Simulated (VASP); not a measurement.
Crystal: ScGa2N3.

```xyz
6
Lattice="3.3500 0.0000 0.0000 -1.6750 2.9012 0.0000 0.0000 0.0000 8.0000" Properties=species:S:1:pos:R:3 pbc="T T T"
Sc    0.0000    0.0000    0.0000
Ga    0.0000    1.9341    3.2000
Ga    1.6750    0.9671    4.8000
N     0.0000    1.9341    1.2400
N     1.6750    0.9671    6.7600
N     0.0000    0.0000    4.0000
```

```yaml
Program: VASP 6.6.1
Task: relaxation of cell and atoms
Functional: PBE
Potentials_or_basis: VASP PAW PBE potentials, release 64 (Sc_sv, Ga_d, N)
Cutoff: 600 eV
k_mesh: 4 × 4 × 2
Occupations: gaussian, width 0.15 eV
Spin: no spin polarisation
```

At the start: pressure 0.7 GPa; volume 12.96 Å³/atom.

**Question.** Where does the relaxation end?

**Answer.** Over 12 steps the energy falls by 328.5 meV/atom and the volume is 12.67 Å³/atom (-2.2 %); space group P-3m1 (No. 164, to 0.1 Å) before and after.

The path:
```csv
step,energy change (eV),largest force (eV/Å),pressure (GPa),volume (Å³)
1,0.0000,5.7375,0.71,77.75
2,-0.1850,8.8888,8.59,78.27
3,-1.1539,2.4778,-0.35,78.08
4,-1.8584,0.7934,-2.52,77.89
5,-1.9472,0.4951,-2.78,77.77
6,-1.9479,0.4618,-2.78,77.76
7,-1.9196,1.2983,3.16,75.22
8,-1.9656,0.1422,-0.66,76.75
9,-1.9699,0.1865,0.18,76.11
10,-1.9699,0.1909,0.21,76.09
11,-1.9710,0.1199,0.41,75.98
12,-1.9712,0.0742,0.35,76.01
```

Final structure:
```
Sc Ga N
1.0
     3.28749    0.00000    0.00000
    -1.64374    2.84705    0.00000
     0.00000    0.00000    8.12096
Sc Ga N
1 2 3
Direct
  0.00000 0.00000 0.00000
  0.33333 0.66667 0.35732
  0.66667 0.33333 0.64268
  0.33333 0.66667 0.13864
  0.66667 0.33333 0.86136
  0.00000 0.00000 0.50000
```

Caveat: the k points lie up to 0.55 Å⁻¹ apart in the final cell; the relaxation stopped at a loose force limit of 0.08 eV/Å, so its end isn't a converged minimum.

Cost: the PBE cell relaxation behind this (6 atoms in its input) needed 4.9 min (wall time) on one MPI rank of Intel Xeon (Emerald Rapids). Command: `mpirun -np 1 vasp_std > vasp.out`. The host was shared with other jobs, which can slow a run.
